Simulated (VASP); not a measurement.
# PrB (P4/nmm) in VASP: single point with PBE

Aim: the single point of PrB with PBE.

All numbers are computed with VASP 6.6.1; they aren't measurements. Logs are shortened: lines on timing, memory, paths and dates and some standing lists are left out, and cuts for length are marked.

### Step 1. The cell of the first run

Symmetry: P4/nmm, No. 129, tetragonal system. Conventional cell: a = 2.897 Å, b = 2.897 Å, c = 8.711 Å, α = 90.00°, β = 90.00°, γ = 90.00°. Within 3.8 Å of Pr (site symmetry 4mm) lie 8 Pr at 2.90 to 2.91 Å and 4 B at 3.05 Å. B (site symmetry 4mm) has 8 B at 2.90 to 2.96 Å and 4 Pr at 3.05 Å within 3.8 Å.

### Step 2. Single point, PBE

INCAR

```
SYSTEM = PrB
PREC = Accurate
ENCUT = 520
EDIFF = 1E-7
ISMEAR = 0
SIGMA = 0.1
LREAL = .FALSE.
LASPH = .TRUE.
NELM = 100
ALGO = Normal
ISIF = 2
LWAVE = .FALSE.
LCHARG = .TRUE.
GGA = PE
LELF = .TRUE.
LVHAR = .TRUE.
NBANDS = 24
```

KPOINTS

```
Automatic mesh
0
G
  6 6 2
  0 0 0
```

POSCAR

```
PrB
1.0
    2.8971636400      0.0000000000      0.0000000000
    0.0000000000      2.8971636400      0.0000000000
    0.0000000000      0.0000000000      8.7111458700
Pr B
2 2
Direct
    0.0000000000      0.5000000000      0.8816416900
    0.5000000000      0.0000000000      0.1183583100
    0.0000000000      0.5000000000      0.3774743400
    0.5000000000      0.0000000000      0.6225256600
```

Potentials or basis: VASP PAW PBE potentials, release 64 (Pr, B).

On the command line:

```sh
> cat potpaw_PBE.64/Pr/POTCAR potpaw_PBE.64/B/POTCAR > POTCAR
> mpirun -np 1 vasp_std > vasp.out
```

OUTCAR:

```text
SYSTEM = PrB
   PREC = Accurate
   ENCUT = 520
   EDIFF = 1E-7
   ISMEAR = 0
   LREAL = .FALSE.
   LASPH = .TRUE.
   NELM = 100
   ISIF = 2
   GGA = PE

 ion  position               nearest neighbor table
   1  0.000  0.500  0.882-   2 2.91   2 2.91   2 2.91   2 2.91
   2  0.500  0.000  0.118-   1 2.91   1 2.91   1 2.91   1 2.91
   3  0.000  0.500  0.377-
   4  0.500  0.000  0.623-

  LATTYP: Found a simple tetragonal cell.
 ALAT       =     2.8971636400
 C/A-ratio  =     3.0067842043

  Lattice vectors:

 A1 = (   2.8971636400,   0.0000000000,   0.0000000000)
 A2 = (   0.0000000000,   2.8971636400,   0.0000000000)
 A3 = (   0.0000000000,   0.0000000000,   8.7111458700)

Analysis of symmetry for initial positions (statically):
=====================================================================
 Subroutine PRICEL returns:
 Original cell was already a primitive cell.

 Routine SETGRP: Setting up the symmetry group for a
 simple tetragonal supercell.

 Subroutine GETGRP returns: Found 16 space group operations
 (whereof  8 operations were pure point group operations)
 out of a pool of 16 trial point group operations.

The static configuration has the point symmetry D_2d.
 The point group associated with its full space group is D_4h.

Analysis of symmetry for dynamics (positions and initial velocities):
=====================================================================
 Subroutine PRICEL returns:
 Original cell was already a primitive cell.

 Routine SETGRP: Setting up the symmetry group for a
 simple tetragonal supercell.

 Subroutine GETGRP returns: Found 16 space group operations
 (whereof  8 operations were pure point group operations)
 out of a pool of 16 trial point group operations.

The dynamic configuration has the point symmetry D_2d.
 The point group associated with its full space group is D_4h.

 Subroutine INISYM returns: Found 16 space group operations
 (whereof  8 operations are pure point group operations),
 and found     1 'primitive' translations

----------------------------------------------------------------------------------------

                                     Primitive cell

  volume of cell :      73.1175

  direct lattice vectors                    reciprocal lattice vectors
     2.897163640  0.000000000  0.000000000     0.345165177  0.000000000  0.000000000
     0.000000000  2.897163640  0.000000000     0.000000000  0.345165177  0.000000000
     0.000000000  0.000000000  8.711145870     0.000000000  0.000000000  0.114795460

  length of vectors
     2.897163640  2.897163640  8.711145870     0.345165177  0.345165177  0.114795460

  position of ions in fractional coordinates (direct lattice)
     0.000000000  0.500000000  0.881641690
     0.500000000  0.000000000  0.118358310
     0.000000000  0.500000000  0.377474340
     0.500000000  0.000000000  0.622525660

  ion indices of the primitive-cell ions
   primitive index   ion index
                 1           1
                 2           2
                 3           3
                 4           4

----------------------------------------------------------------------------------------

 KPOINTS: Automatic mesh

Automatic generation of k-mesh.
 Grid dimensions read from file:
 generate k-points for:    6    6    2

 Generating k-lattice:

  Cartesian coordinates                     Fractional coordinates (reciprocal lattice)
     0.057527529  0.000000000  0.000000000     0.166666667  0.000000000  0.000000000
     0.000000000  0.057527529  0.000000000     0.000000000  0.166666667  0.000000000
     0.000000000  0.000000000  0.057397730     0.000000000  0.000000000  0.500000000

  Length of vectors
     0.057527529  0.057527529  0.057397730

  Shift w.r.t. Gamma in fractional coordinates (k-lattice)
     0.000000000  0.000000000  0.000000000

 Subroutine IBZKPT returns following result:
 ===========================================

 Found     20 irreducible k-points:

 Following reciprocal coordinates:
            Coordinates               Weight
  0.000000  0.000000  0.000000      1.000000
  0.166667  0.000000  0.000000      4.000000
  0.333333  0.000000  0.000000      4.000000
  0.500000  0.000000  0.000000      2.000000
  0.166667  0.166667  0.000000      4.000000
  0.333333  0.166667  0.000000      8.000000
[... 12 lines left out ...]
  0.500000  0.333333  0.500000      4.000000
  0.500000  0.500000  0.500000      1.000000
   k-points           NKPTS =     20   k-points in BZ     NKDIM =     20   number of bands    NBANDS=     24
   number of dos      NEDOS =    301   number of ions     NIONS =      4
   total plane-waves  NPLWV =  40320
   dimension x,y,z NGX =    24 NGY =   24 NGZ =   70
   dimension x,y,z NGXF=    48 NGYF=   48 NGZF=  140
   ions per type =               2   2
   NGX,Y,Z   is equivalent  to a cutoff of  13.77, 13.77, 13.36 a.u.
   NGXF,Y,Z  is equivalent  to a cutoff of  27.54, 27.54, 26.72 a.u.
 SYSTEM =  PrB
   PREC   = accura    normal or accurate (medium, high low for compatibility)
   ISTART =      0    job   : 0-new  1-cont  2-samecut
   ICHARG =      2    charge: 1-file 2-atom 10-const
   ISPIN  =      1    spin polarized calculation?
   LNONCOLLINEAR =      F non collinear calculations
   LSORBIT =      F    spin-orbit coupling
   LASPH  =      T    aspherical Exc in radial PAW
   ENCUT  =  520.0 eV  38.22 Ry    6.18 a.u.   5.39  5.39 16.20*2*pi/ulx,y,z
   NELM   =    100;   NELMIN=  2; NELMDL= -5     # of ELM steps
   EDIFF  = 0.1E-06   stopping-criterion for ELM
   LREAL  =      F    real-space projection
   EDIFFG = 0.1E-05   stopping-criterion for IOM
   NSW    =      0    number of steps for IOM
   IBRION =     -1    ionic relax: 0-MD 1-quasi-New 2-CG
   NFREE  =      0    steps in history (QN), initial steepest desc. (CG)
   ISIF   =      2    stress and relaxation
   ISYM   =      2    0-nonsym 1-usesym 2-fastsym
   POTIM  = 0.5000    time-step for ionic-motion
   TEBEG  =    0.0;   TEEND  =   0.0 temperature during run
   PSTRESS=    0.0 pullay stress
   NELECT =      32.0000    total number of electrons
   NUPDOWN=      -1.0000    fix difference up-down
   EMIN   =  10.00;   EMAX   =-10.00  energy-range for DOS
   EFERMI =   0.00;   METHOD = LEGACY
   ISMEAR =     0;   SIGMA  =   0.10  broadening in eV -4-tet -1-fermi 0-gaus
   EFERMI_NEDOS =   21; number of points for ismear=-14 and -15
   IALGO  =     38    algorithm
   IMIX   =      4    mixing-type and parameters
     AMIX     =   0.40;   BMIX     =  1.00
     AMIX_MAG =   1.60;   BMIX_MAG =  1.00
  volume/ion in A,a.u.               =      18.28       123.36
  Fermi-wavevector in a.u.,A,eV,Ry     =   1.242943  2.348821 21.019724  1.544906
  Thomas-Fermi vector in A             =   2.377275
   LORBIT       =      0    0 simple, 1 ext, 2 COOP (PROOUT), +10 PAW based schemes
   GGA     = PE    functional components
   LHFCALC =     F    Hartree Fock is set to
   AEXX    =    0.0000 exact exchange contribution
   IVDW    =     0    specifies the selected vdW correction
   LEPSILON=     F    determine dielectric tensor
   LRPA    =     F    only Hartree local field effects (RPA)
 non-spin polarized calculation
 Gauss-broadening in eV      SIGMA  =   0.10
  energy-cutoff  :      520.00
  volume of cell :       73.12
 maximum number of plane-waves:      2001
 NGX is ok and might be reduce to    24
   NGX = 11   NGY = 11   NGZ = 33

 number of electron      32.0000003 magnetization

 Free energy of the ion-electron system (eV)
  ---------------------------------------------------
  ext. energy  EPLUGINS =         0.00000000
  ---------------------------------------------------
  free energy    TOTEN  =       -17.76376055 eV

  energy without entropy =      -17.69256427  energy(sigma->0) =      -17.72816241

 E-fermi :   6.6732     XC(G=0): -11.0221

 val. band max:        6.6720558700   @ k =   0.3333   0.3333   0.5000
 cond. band min:       6.6860380360   @ k =   0.3333   0.1667   0.0000
 fundamental gap:      0.0139821660
 Fermi energy:         6.6731992494

 k-point     1 :       0.0000    0.0000    0.0000
  band No.  band energies     occupation
      1     -30.0254      2.00000
      2     -28.8446      2.00000
      3     -12.9877      2.00000
      4     -10.0631      2.00000
      5     -10.0631      2.00000
      6      -9.9695      2.00000
[... 16 lines left out ...]
     23       7.3061      0.00000
     24       7.3061      0.00000

 k-point     2 :       0.1667    0.0000    0.0000
  band No.  band energies     occupation
      1     -29.8188      2.00000
      2     -28.7633      2.00000
      3     -12.8485      2.00000
      4     -11.5401      2.00000
      5      -9.8799      2.00000
      6      -9.8389      2.00000
[... 16 lines left out ...]
     23       7.3404      0.00000
     24       7.3698      0.00000

 k-point     3 :       0.3333    0.0000    0.0000
  band No.  band energies     occupation
      1     -29.3120      2.00000
      2     -28.6584      2.00000
      3     -13.2687      2.00000
      4     -13.1089      2.00000
      5     -10.8885      2.00000
      6      -9.7456      2.00000
[... 16 lines left out ...]
     23       7.5117      0.00000
     24       7.5222      0.00000

 k-point     4 :       0.5000    0.0000    0.0000
  band No.  band energies     occupation
      1     -28.8222      2.00000
      2     -28.8222      2.00000
      3     -13.8260      2.00000
      4     -13.8260      2.00000
      5     -10.3595      2.00000
      6     -10.3595      2.00000
[... 16 lines left out ...]
     23       7.5095      0.00000
     24       7.5104      0.00000

 k-point     5 :       0.1667    0.1667    0.0000
  band No.  band energies     occupation
      1     -29.6187      2.00000
      2     -28.6753      2.00000
      3     -12.7038      2.00000
      4     -11.4142      2.00000
      5     -11.1891      2.00000
      6      -9.9221      2.00000
[... 16 lines left out ...]
     23       7.2916      0.00000
     24       7.4814      0.00000

 k-point     6 :       0.3333    0.1667    0.0000
  band No.  band energies     occupation
      1     -29.1325      2.00000
      2     -28.5486      2.00000
      3     -13.0435      2.00000
      4     -12.9454      2.00000
      5     -10.8483      2.00000
      6     -10.7785      2.00000
[... 16 lines left out ...]
     23       7.3139      0.00000
     24       7.4272      0.00000
[... 271 lines left out ...]
 k-point    17 :       0.5000    0.1667    0.5000
  band No.  band energies     occupation
      1     -28.6770      2.00000
      2     -28.6770      2.00000
      3     -13.6353      2.00000
      4     -13.6353      2.00000
      5     -10.4428      2.00000
      6     -10.4428      2.00000
[... 16 lines left out ...]
     23       7.3012      0.00000
     24       7.3013      0.00000

 k-point    18 :       0.3333    0.3333    0.5000
  band No.  band energies     occupation
      1     -28.7124      2.00000
      2     -28.3513      2.00000
      3     -12.9429      2.00000
      4     -12.8781      2.00000
      5     -12.0301      2.00000
      6     -11.0851      2.00000
[... 16 lines left out ...]
     23       7.3725      0.00000
     24       7.4152      0.00000

 k-point    19 :       0.5000    0.3333    0.5000
  band No.  band energies     occupation
      1     -28.3662      2.00000
      2     -28.3662      2.00000
      3     -13.3890      2.00000
      4     -13.3890      2.00000
      5     -11.5129      2.00000
      6     -11.5129      2.00000
[... 16 lines left out ...]
     23       7.4366      0.00000
     24       7.4572      0.00000

 k-point    20 :       0.5000    0.5000    0.5000
  band No.  band energies     occupation
      1     -28.1991      2.00000
      2     -28.1991      2.00000
      3     -13.5613      2.00000
      4     -13.5613      2.00000
      5     -11.6849      2.00000
      6     -11.6849      2.00000
[... 16 lines left out ...]
     23       7.2993      0.00000
     24       7.2997      0.00000

------------------------ aborting loop because EDIFF is reached ----------------------------------------

  FORCE on cell =-STRESS in cart. coord.  units (eV):
  Direction    XX          YY          ZZ          XY          YZ          ZX
  --------------------------------------------------------------------------------------
  -------------------------------------------------------------------------------------
  Total       -3.5957054     -3.5957054     -5.2796478      0.0000000     -0.0000000      0.0000000
  in kB      -78.7904068    -78.7904068   -115.6895671      0.0000000     -0.0000000      0.0000000
  external PRESSURE =     -91.0901269 kB  Pullay stress =       0.0000000 kB

 VOLUME and BASIS-vectors are now :
 -----------------------------------------------------------------------------
  energy-cutoff  :      520.00
  volume of cell :       73.12
      direct lattice vectors                 reciprocal lattice vectors
     2.897163640  0.000000000  0.000000000     0.345165177  0.000000000  0.000000000
     0.000000000  2.897163640  0.000000000     0.000000000  0.345165177  0.000000000
     0.000000000  0.000000000  8.711145870     0.000000000  0.000000000  0.114795460

 POSITION                                       TOTAL-FORCE (eV/Angst)
 -----------------------------------------------------------------------------------
      0.00000      1.44858      7.68011         0.000000      0.000000     -3.264619
      1.44858      0.00000      1.03104         0.000000      0.000000      3.264619
      0.00000      1.44858      3.28823        -0.000000      0.000000      0.199907
      1.44858      0.00000      5.42291         0.000000      0.000000     -0.199907
 -----------------------------------------------------------------------------------
    total drift:                                0.000000      0.000000     -0.000000

  FREE ENERGIE OF THE ION-ELECTRON SYSTEM (eV)
  ---------------------------------------------------
  free  energy   TOTEN  =       -17.7637605497 eV

  energy  without entropy=      -17.6925642692  energy(sigma->0) =      -17.72816241
```

It took 2.4 min on 1 thread of Intel Xeon 8259CL, shared host; peak memory 0.21 GiB.

Results:

```
Free energy            : -17.7638 eV
Pressure               : -9.1 GPa
Largest force          : 3.265 eV/Å
Band gap on the k mesh : zero (band 16 reaches 6.78 eV, above the bottom of band 17 at 6.21 eV)
```

Forces in eV/Å, atoms in the order of the input:
```
Pr   0.000  0.000 -3.265
Pr   0.000  0.000  3.265
B    0.000  0.000  0.200
B    0.000  0.000 -0.200
```

Stress tensor (GPa, compression positive):
```
 -7.88   0.00   0.00
  0.00  -7.88   0.00
  0.00   0.00 -11.57
```

Caveat: the k points lie up to 0.36 Å⁻¹ apart; spin-orbit coupling is left out, which moves the levels of the heavy elements; without U or exact exchange the f levels are misplaced, which can close gaps and shift moments and volumes; forces of over 1 eV/Å act on the atoms, so gaps and moduli don't describe the material at rest. Spin polarisation is off, so any magnetic state and its effect on volume and gap are missing.
